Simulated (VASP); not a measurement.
# In3GaP4 (P-43m) in VASP: relaxation of the atoms with PBE

Aim: the relaxation of the atoms of In3GaP4 with PBE.

All numbers are computed with VASP 6.6.1; they aren't measurements. Logs are shortened: lines on timing, memory, paths and dates and some standing lists are left out, and cuts for length are marked.

**1. The cell of the first run**

It takes space group P-43m (No. 215, cubic). Conventional cell: a = 5.960 Å, b = 5.960 Å, c = 5.960 Å, α = 90.00°, β = 90.00°, γ = 90.00°. Within 3.3 Å of Ga (site symmetry -43m) lie 4 P at 2.47 Å. In (site symmetry -42m) has 4 P at 2.62 Å within 3.5 Å. P (site symmetry 3m) has 1 Ga at 2.47 Å and 3 In at 2.62 Å within 3.3 Å.

**2. Relaxation of the atoms, PBE, collinear spin**

Input file INCAR:

```
SYSTEM = In3GaP4
PREC     = Accurate       ! precision mode
ENCUT    = 520            ! plane-wave cutoff, eV
EDIFF    = 1E-6           ! SCF threshold, eV
ISMEAR   = 0              ! smearing method
SIGMA    = 0.02           ! smearing width, eV
LREAL    = .FALSE.        ! projectors in reciprocal space
LASPH    = .TRUE.         ! aspherical terms in the spheres
NELM     = 150            ! most SCF steps
ALGO     = Normal         ! electronic algorithm
ISIF     = 2              ! what is computed and relaxed
LWAVE    = .FALSE.        ! write WAVECAR
LCHARG   = .FALSE.        ! write CHGCAR
ISPIN    = 2              ! spin polarisation
MAGMOM   = 0.2 0 0 0 0.2 0.2 0.2 0.2 ! initial moments
LORBIT   = 11             ! projections on sites
GGA      = PE             ! functional
IBRION   = 2              ! ionic algorithm
NSW      = 65             ! ionic steps
EDIFFG   = -0.025         ! ionic threshold
NELECT   = 71.0         
KPAR     = 4
```

Input file KPOINTS:

```
Automatic mesh
0
G
  3 3 3
  0 0 0
```

Input file POSCAR:

```
In3GaP4
1.0
    0.0000000000      0.0000000000     -5.9597880294
    0.0000000000     -5.9597880294      0.0000000000
   -5.9597880294      0.0000000000      0.0000000000
Ga In P
1 3 4
Direct
    1.0000000000      1.0000000000      1.0000000000
    0.0000000000      0.5000000000      0.5000000000
    0.5000000000      0.0000000000      0.5000000000
    0.5000000000      0.5000000000      1.0000000000
    0.2393690462      0.2393690462      0.7606309538
    0.2393690462      0.7606309538      0.2393690462
    0.7606309538      0.2393690462      0.2393690462
    0.7606309538      0.7606309538      0.7606309538
```

Potentials or basis: VASP PAW PBE potentials, release 64 (Ga_d, In_d, P).

The run is started by

```console
$ cat potpaw_PBE.64/Ga_d/POTCAR potpaw_PBE.64/In_d/POTCAR potpaw_PBE.64/P/POTCAR > POTCAR
$ mpirun -np 4 vasp_std > vasp.out
```

OUTCAR:

```text
SYSTEM = In3GaP4
   PREC = Accurate
   ENCUT = 520
   EDIFF = 1E-6
   ISMEAR = 0
   LREAL = .FALSE.
   LASPH = .TRUE.
   NELM = 150
   ISIF = 2
   ISPIN = 2
   LORBIT = 11
   GGA = PE
   IBRION = 2
   NSW = 65
   EDIFFG = -0.025
   NELECT = 71.0

 ion  position               nearest neighbor table
   1  0.000  0.000  0.000-   5 2.47   6 2.47   7 2.47   8 2.47
   2  0.000  0.500  0.500-   5 2.62   6 2.62   7 2.62   8 2.62
   3  0.500  0.000  0.500-   5 2.62   6 2.62   7 2.62   8 2.62
   4  0.500  0.500  0.000-   5 2.62   6 2.62   7 2.62   8 2.62
   5  0.239  0.239  0.761-   1 2.47   2 2.62   3 2.62   4 2.62
   6  0.239  0.761  0.239-   1 2.47   2 2.62   3 2.62   4 2.62
   7  0.761  0.239  0.239-   1 2.47   2 2.62   3 2.62   4 2.62
   8  0.761  0.761  0.761-   1 2.47   2 2.62   3 2.62   4 2.62

  LATTYP: Found a simple cubic cell.
 ALAT       =     5.9597880294

  Lattice vectors:

 A1 = (   0.0000000000,   0.0000000000,  -5.9597880294)
 A2 = (   0.0000000000,  -5.9597880294,   0.0000000000)
 A3 = (  -5.9597880294,   0.0000000000,   0.0000000000)

Analysis of symmetry for initial positions (statically):
=====================================================================
 Subroutine PRICEL returns:
 Original cell was already a primitive cell.

 Routine SETGRP: Setting up the symmetry group for a
 simple cubic supercell.

 Subroutine GETGRP returns: Found 24 space group operations
 (whereof 24 operations were pure point group operations)
 out of a pool of 48 trial point group operations.

The static configuration has the point symmetry T_d .

Analysis of symmetry for dynamics (positions and initial velocities):
=====================================================================
 Subroutine PRICEL returns:
 Original cell was already a primitive cell.

 Routine SETGRP: Setting up the symmetry group for a
 simple cubic supercell.

 Subroutine GETGRP returns: Found 24 space group operations
 (whereof 24 operations were pure point group operations)
 out of a pool of 48 trial point group operations.

The dynamic configuration has the point symmetry T_d .

Analysis of structural, dynamic, and magnetic symmetry:
=====================================================================
 Subroutine PRICEL returns:
 Original cell was already a primitive cell.

 Routine SETGRP: Setting up the symmetry group for a
 simple cubic supercell.

 Subroutine GETGRP returns: Found 24 space group operations
 (whereof 24 operations were pure point group operations)
 out of a pool of 48 trial point group operations.

The overall configuration has the point symmetry T_d .

 Subroutine INISYM returns: Found 24 space group operations
 (whereof 24 operations are pure point group operations),
 and found     1 'primitive' translations

----------------------------------------------------------------------------------------

                                     Primitive cell

  volume of cell :     211.6861

  direct lattice vectors                    reciprocal lattice vectors
     0.000000000  0.000000000 -5.959788029     0.000000000  0.000000000 -0.167791202
     0.000000000 -5.959788029  0.000000000     0.000000000 -0.167791202  0.000000000
    -5.959788029  0.000000000  0.000000000    -0.167791202  0.000000000  0.000000000

  length of vectors
     5.959788029  5.959788029  5.959788029     0.167791202  0.167791202  0.167791202

  position of ions in fractional coordinates (direct lattice)
     0.000000000  0.000000000  0.000000000
     0.000000000  0.500000000  0.500000000
     0.500000000  0.000000000  0.500000000
     0.500000000  0.500000000  0.000000000
     0.239369046  0.239369046  0.760630954
     0.239369046  0.760630954  0.239369046
     0.760630954  0.239369046  0.239369046
     0.760630954  0.760630954  0.760630954

  ion indices of the primitive-cell ions
   primitive index   ion index
                 1           1
                 2           2
                 3           3
                 4           4
                 5           5
                 6           6
                 7           7
                 8           8

----------------------------------------------------------------------------------------

 KPOINTS: Automatic mesh

Automatic generation of k-mesh.
 Grid dimensions read from file:
 generate k-points for:    3    3    3

 Generating k-lattice:

  Cartesian coordinates                     Fractional coordinates (reciprocal lattice)
     0.000000000  0.000000000 -0.055930401     0.333333333  0.000000000  0.000000000
     0.000000000 -0.055930401  0.000000000     0.000000000  0.333333333  0.000000000
    -0.055930401  0.000000000  0.000000000     0.000000000  0.000000000  0.333333333

  Length of vectors
     0.055930401  0.055930401  0.055930401

  Shift w.r.t. Gamma in fractional coordinates (k-lattice)
     0.000000000  0.000000000  0.000000000

 Subroutine IBZKPT returns following result:
 ===========================================

 Found      4 irreducible k-points:

 Following reciprocal coordinates:
            Coordinates               Weight
  0.000000  0.000000  0.000000      1.000000
  0.333333  0.000000  0.000000      6.000000
  0.333333  0.333333  0.000000     12.000000
  0.333333  0.333333  0.333333      8.000000
   k-points           NKPTS =      4   k-points in BZ     NKDIM =      4   number of bands    NBANDS=     43
   number of dos      NEDOS =    301   number of ions     NIONS =      8
   total plane-waves  NPLWV = 110592
   dimension x,y,z NGX =    48 NGY =   48 NGZ =   48
   dimension x,y,z NGXF=    96 NGYF=   96 NGZF=   96
   ions per type =               1   3   4
   NGX,Y,Z   is equivalent  to a cutoff of  13.39, 13.39, 13.39 a.u.
   NGXF,Y,Z  is equivalent  to a cutoff of  26.78, 26.78, 26.78 a.u.
 SYSTEM =  In3GaP4
   PREC   = accura    normal or accurate (medium, high low for compatibility)
   ISTART =      0    job   : 0-new  1-cont  2-samecut
   ICHARG =      2    charge: 1-file 2-atom 10-const
   ISPIN  =      2    spin polarized calculation?
   LNONCOLLINEAR =      F non collinear calculations
   LSORBIT =      F    spin-orbit coupling
   LASPH  =      T    aspherical Exc in radial PAW
   ENCUT  =  520.0 eV  38.22 Ry    6.18 a.u.  11.08 11.08 11.08*2*pi/ulx,y,z
   NELM   =    150;   NELMIN=  2; NELMDL= -5     # of ELM steps
   EDIFF  = 0.1E-05   stopping-criterion for ELM
   LREAL  =      F    real-space projection
   EDIFFG = -.3E-01   stopping-criterion for IOM
   NSW    =     65    number of steps for IOM
   IBRION =      2    ionic relax: 0-MD 1-quasi-New 2-CG
   NFREE  =      1    steps in history (QN), initial steepest desc. (CG)
   ISIF   =      2    stress and relaxation
   ISYM   =      2    0-nonsym 1-usesym 2-fastsym
   POTIM  = 0.5000    time-step for ionic-motion
   TEBEG  =    0.0;   TEEND  =   0.0 temperature during run
   PSTRESS=    0.0 pullay stress
   NELECT =      71.0000    total number of electrons
   NUPDOWN=      -1.0000    fix difference up-down
   EMIN   =  10.00;   EMAX   =-10.00  energy-range for DOS
   EFERMI =   0.00;   METHOD = LEGACY
   ISMEAR =     0;   SIGMA  =   0.02  broadening in eV -4-tet -1-fermi 0-gaus
   EFERMI_NEDOS =   21; number of points for ismear=-14 and -15
   IALGO  =     38    algorithm
   IMIX   =      4    mixing-type and parameters
     AMIX     =   0.40;   BMIX     =  1.00
     AMIX_MAG =   1.60;   BMIX_MAG =  1.00
  volume/ion in A,a.u.               =      26.46       178.57
  Fermi-wavevector in a.u.,A,eV,Ry     =   1.137444  2.149458 17.602939  1.293780
  Thomas-Fermi vector in A             =   2.274149
   LORBIT       =     11    0 simple, 1 ext, 2 COOP (PROOUT), +10 PAW based schemes
   GGA     = PE    functional components
   LHFCALC =     F    Hartree Fock is set to
   AEXX    =    0.0000 exact exchange contribution
   IVDW    =     0    specifies the selected vdW correction
   LEPSILON=     F    determine dielectric tensor
   LRPA    =     F    only Hartree local field effects (RPA)
 conjugate gradient relaxation of ions
 spin polarized calculation
 Gauss-broadening in eV      SIGMA  =   0.02
  energy-cutoff  :      520.00
  volume of cell :      211.69
 maximum number of plane-waves:      5728
 NGX is ok and might be reduce to    48

--------------------------------------- Ionic step        1  -------------------------------------------

 number of electron      71.0000011 magnetization       0.0921381

 Free energy of the ion-electron system (eV)
  ---------------------------------------------------
  ext. energy  EPLUGINS =         0.00000000
  ---------------------------------------------------
  free energy    TOTEN  =       -37.75679145 eV

  energy without entropy =      -37.75456791  energy(sigma->0) =      -37.75567968

------------------------ aborting loop because EDIFF is reached ----------------------------------------

  FORCE on cell =-STRESS in cart. coord.  units (eV):
  Direction    XX          YY          ZZ          XY          YZ          ZX
  --------------------------------------------------------------------------------------
  -------------------------------------------------------------------------------------
  Total      -13.4859676    -13.4859676    -13.4859676     -0.0000000     -0.0000000      0.0000000
  in kB     -102.0705031   -102.0705031   -102.0705031     -0.0000000     -0.0000000      0.0000000
  external PRESSURE =    -102.0705031 kB  Pullay stress =       0.0000000 kB
[... 69 lines left out ...]
  energy  without entropy=      -37.7550340750  energy(sigma->0) =      -37.75614503

--------------------------------------- Ionic step        3  -------------------------------------------

 number of electron      71.0000010 magnetization       0.0925393

 Free energy of the ion-electron system (eV)
  ---------------------------------------------------
  ext. energy  EPLUGINS =         0.00000000
  ---------------------------------------------------
  free energy    TOTEN  =       -37.75749075 eV

  energy without entropy =      -37.75527058  energy(sigma->0) =      -37.75638067

 E-fermi :   3.5846     XC(G=0):  -8.8625

 val. band max:        3.3511196370   @ k =   0.3333   0.3333   0.3333
 cond. band min:       3.5951007111   @ k =   0.3333   0.3333   0.0000
 fundamental gap:      0.2439810741
 Fermi energy:         3.5846103666

 spin component 1

 k-point     1 :       0.0000    0.0000    0.0000
  band No.  band energies     occupation
      1     -10.4386      1.00000
      2     -10.4386      1.00000
      3     -10.4386      1.00000
      4     -10.3663      1.00000
      5     -10.3663      1.00000
      6     -10.0703      1.00000
[... 173 lines left out ...]
     42       8.5014      0.00000
     43       8.5014      0.00000
 Fermi energy:         3.5846103666

 spin component 2

 k-point     1 :       0.0000    0.0000    0.0000
  band No.  band energies     occupation
      1     -10.4379      1.00000
      2     -10.4379      1.00000
      3     -10.4379      1.00000
      4     -10.3661      1.00000
      5     -10.3661      1.00000
      6     -10.0687      1.00000
[... 208 lines left out ...]
  FREE ENERGIE OF THE ION-ELECTRON SYSTEM (eV)
  ---------------------------------------------------
  free  energy   TOTEN  =       -37.7574907496 eV

  energy  without entropy=      -37.7552705823  energy(sigma->0) =      -37.75638067

 reached required accuracy - stopping structural energy minimisation

 total charge

# of ion       s       p       d       tot
------------------------------------------
    1        0.848   0.675   9.983  11.506
    2        0.817   0.638   9.878  11.334
    3        0.817   0.638   9.878  11.334
    4        0.817   0.638   9.878  11.334
    5        1.044   1.391   0.000   2.434
    6        1.044   1.391   0.000   2.434
    7        1.044   1.391   0.000   2.434
    8        1.044   1.391   0.000   2.434
--------------------------------------------------
tot          7.475   8.153  39.617  55.244

 magnetization (x)

# of ion       s       p       d       tot
------------------------------------------
    1       -0.001   0.001   0.001   0.001
    2       -0.001   0.002   0.001   0.002
    3       -0.001   0.002   0.001   0.002
    4       -0.001   0.002   0.001   0.002
    5        0.000   0.010   0.000   0.011
    6        0.000   0.010   0.000   0.011
    7        0.000   0.010   0.000   0.011
    8        0.000   0.010   0.000   0.011
--------------------------------------------------
tot         -0.001   0.047   0.004   0.050
```

Run time: 70 s. Hardware: 4 MPI ranks of Intel Xeon Platinum 8259CL at 2.50GHz (Skylake/Cascade Lake), shared host; peak memory 0.45 GiB.

Results:

```yaml
Free_energy: -37.7575 eV
Energy_gained_by_relaxing: 0.1 meV/atom
Ionic_steps: 3
Net_moment: 0.09 μB per cell
Valence_electrons_inside_the_program's_atomic_spheres: Ga 11.51; In 11.33; P 2.43
```

Step by step:
```tsv
step	energy change (eV)	largest force (eV/Å)	pressure (GPa)
1	0.0000	0.0553	-10.21
2	-0.0005	0.0323	-10.21
3	-0.0007	0.0003	-10.22
```

Final structure:
```
Ga In P
1.0
     0.00000    0.00000   -5.95979
     0.00000   -5.95979    0.00000
    -5.95979    0.00000    0.00000
Ga In P
1 3 4
Direct
  0.00000 0.00000 0.00000
  0.00000 0.50000 0.50000
  0.50000 0.00000 0.50000
  0.50000 0.50000 0.00000
  0.23875 0.23875 0.76125
  0.23875 0.76125 0.23875
  0.76125 0.23875 0.23875
  0.76125 0.76125 0.76125
```

Caveat: the cell carries a net charge on a neutralising background, which shifts energy and pressure; the cell is charged against a uniform background, so pressure and absolute levels hang on convention; spin-orbit coupling is left out, which moves the levels of the heavy elements.
